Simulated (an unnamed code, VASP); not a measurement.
## Two plane-wave programs on Mg8F15

INCAR

```
PREC     = Accurate       # precision mode
ENCUT    = 520            # plane-wave cutoff, eV
EDIFF    = 1E-8           # SCF threshold, eV
ISMEAR   = -1             # smearing method
SIGMA    = 0.01           # smearing width, eV
LREAL    = Auto         
LASPH    = True           # aspherical terms in the spheres
NELM     = 150            # most SCF steps
ALGO     = Normal         # electronic algorithm
ISIF     = 2              # what is computed and relaxed
LWAVE    = False          # write WAVECAR
LCHARG   = False          # write CHGCAR
ISPIN    = 2              # spin polarisation
MAGMOM   = 0 0 0.5 0 0.5 0 0.5 0 0 0 0 0 0 0 0 0 0 0 0 0 0 0 0 # initial moments
LORBIT   = 11             # projections on sites
GGA      = PE             # functional
LEFG     = True         
NBANDS   = 82             # bands
```

Contents of KPOINTS:

```
Automatic mesh
0
Gamma
  4 4 4
```

The input POSCAR:

```
Mg8F15
1.0
    0.0000000000      4.7615000000      4.7615000000
    4.7615000000      0.0000000000      4.7615000000
    4.7615000000      4.7615000000      0.0000000000
Mg F
8 15
Direct
    0.0000000000      0.0000000000      0.0000000000
    0.5000000000      0.5000000000      0.5000000000
    0.0000000000      0.5000000000      0.0000000000
    0.5000000000      0.0000000000      0.5000000000
    0.0000000000      0.0000000000      0.5000000000
    0.5000000000      0.5000000000      0.0000000000
    0.5000000000      0.0000000000      0.0000000000
    0.0000000000      0.5000000000      0.5000000000
    0.6725500000      0.6725500000      0.6725500000
    0.6725500000      0.1725500000      0.9823500000
    0.1725500000      0.6725500000      0.4823500000
    0.9823500000      0.6725500000      0.1725500000
    0.4823500000      0.1725500000      0.6725500000
    0.1725500000      0.9823500000      0.6725500000
    0.6725500000      0.4823500000      0.1725500000
    0.3274500000      0.3274500000      0.3274500000
    0.8274500000      0.8274500000      0.8274500000
    0.8274500000      0.3274500000      0.5176500000
    0.3274500000      0.8274500000      0.0176500000
    0.5176500000      0.8274500000      0.3274500000
    0.0176500000      0.3274500000      0.8274500000
    0.3274500000      0.5176500000      0.8274500000
    0.8274500000      0.0176500000      0.3274500000
```

Input for the unnamed code:

```yaml
crystal:
  lattice:
    - [0.0, 4.7615, 4.7615]
    - [4.7615, 0.0, 4.7615]
    - [4.7615, 4.7615, 0.0]
  atoms:
    - { symbol: Mg, position: [0.0, 0.0, 0.0] }
    - { symbol: Mg, position: [0.5, 0.5, 0.5] }
    - { symbol: Mg, position: [0.0, 0.5, 0.0], spin: 0.5 }
    - { symbol: Mg, position: [0.5, 0.0, 0.5] }
    - { symbol: Mg, position: [0.0, 0.0, 0.5], spin: 0.5 }
    - { symbol: Mg, position: [0.5, 0.5, 0.0] }
    - { symbol: Mg, position: [0.5, 0.0, 0.0], spin: 0.5 }
    - { symbol: Mg, position: [0.0, 0.5, 0.5] }
    - { symbol: F, position: [0.67255, 0.67255, 0.67255] }
    - { symbol: F, position: [0.67255, 0.17255, 0.98235] }
    - { symbol: F, position: [0.17255, 0.67255, 0.48235] }
    - { symbol: F, position: [0.98235, 0.67255, 0.17255] }
    - { symbol: F, position: [0.48235, 0.17255, 0.67255] }
    - { symbol: F, position: [0.17255, 0.98235, 0.67255] }
    - { symbol: F, position: [0.67255, 0.48235, 0.17255] }
    - { symbol: F, position: [0.32745, 0.32745, 0.32745] }
    - { symbol: F, position: [0.82745, 0.82745, 0.82745] }
    - { symbol: F, position: [0.82745, 0.32745, 0.51765] }
    - { symbol: F, position: [0.32745, 0.82745, 0.01765] }
    - { symbol: F, position: [0.51765, 0.82745, 0.32745] }
    - { symbol: F, position: [0.01765, 0.32745, 0.82745] }
    - { symbol: F, position: [0.32745, 0.51765, 0.82745] }
    - { symbol: F, position: [0.82745, 0.01765, 0.32745] }
magnetization:
  spin_polarized: true
kpoints:
  mp_grid: { grid: [4, 4, 4] }
scf:
  occupations: { method: fermi_dirac, width: 0.01 }
hamiltonian:
  xc: pbe
  pseudopotentials: { kind: paw }
output:
  forces: true
  stress: true
  populations: true
  efg: { quadrupole_moments_barn: { Mg: 0.1994 }, contact_densities: true }
```

Alike in both runs: task electric field gradients; functional PBE; k mesh 4 × 4 × 4; occupations fermi-dirac, width 0.01 eV; collinear spin.

```csv
,VASP,unnamed code
version,VASP 6.6.1,unnamed code
potentials or method,"VASP PAW PBE potentials, release 64 (Mg, F)","plane-wave PAW, scalar-relativistic"
plane-wave cutoff (eV),520,420
valence electrons in the cell,121,185
```

|  | VASP | unnamed code | unnamed code less VASP |
| --- | --- | --- | --- |
| gap on the k mesh at the Fermi level (eV) | 0.82 | 0.83 | +0.006 |
| pressure (GPa) | 20.1 | 21.0 | +0.90 |
| traceless stress, the component that is largest in VASP (GPa) | 0.15 | 0.16 | +0.012 |
| rms of the force components (eV/Å) | 0.111 | 0.114 | +0.0032 |
| net moment per atom (μB) | 0.04 | 0.04 | 0.000 |
| size of the moment on the site where the two differ most (μB) | 0.04 | 0.02 | -0.021 |
| size of Vzz on the site where it differs most (V/Å²) | 12.8 | 16.1 | +3.37 |

Site moments also hang on the region over which each program counts them. Atom by atom the forces differ by 0.004 eV/Å (rms over components). VASP's potentials hold 121 valence electrons a cell and the unnamed code's 185, so a difference there can come from the potentials and not from the codes.

Cost of the runs:

|  | unnamed code | VASP |
| --- | --- | --- |
| wall time | 128 s | not given |
| run on | 1 thread | 1 core |
| processor | Arm Neoverse V1 | Intel Xeon 6975P-C (Granite Rapids) |
| launch command | `dft run input.yaml --threads 1 --pin off --max-ram 3072MiB --backend cpu --events-out ev --progress --plain --runs-dir out` | `mpirun -np 1 vasp_std > vasp.out` |

Each time is that of a single run on a host shared with other jobs, which can slow it. A time includes anything else that the run computed. The unnamed code was a development build.
